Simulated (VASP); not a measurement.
Si14GeC16 (a cell with a defect), 31 atoms in the cell. The cell holds a defect, 31 atoms: a = 6.188 Å, b = 6.188 Å, c = 10.129 Å, α = 90.00°, β = 90.00°, γ = 120.00°. 

- Program: VASP 6.6.1
- Task: single point
- Functional: PBE
- Potentials or basis: VASP PAW PBE potentials, release 64 (Si, Ge_d, C)
- Cutoff: 520 eV
- k mesh: 1 × 1 × 1, shifted
- Occupations: fermi-dirac, width 0.01 eV
- Spin: no spin polarisation
- Dipole correction: no
- Charge: -2
- Further INCAR settings: LREAL = Auto; ALGO = Normal; EDIFF = 1e-06; NBANDS = 88; NELECT = 136.0

Potentials or basis: VASP PAW PBE potentials, release 64 (Si, Ge_d, C).

Command:

```bash
$ cat potpaw_PBE.64/Si/POTCAR potpaw_PBE.64/Ge_d/POTCAR potpaw_PBE.64/C/POTCAR > POTCAR
$ mpirun -np 1 vasp_std > vasp.out
```

Hardware: 1 thread of Intel(R) Xeon(R) Platinum 8375C CPU @ 2.90GHz (Ice Lake), on a shared host.

Task: Estimate the wall time of this run.

Result: It took 5.3 min on 1 thread of Intel(R) Xeon(R) Platinum 8375C CPU @ 2.90GHz (Ice Lake), with other jobs on the host, peak memory 0.47 GiB. Counts: scf iterations 19, k points 6.
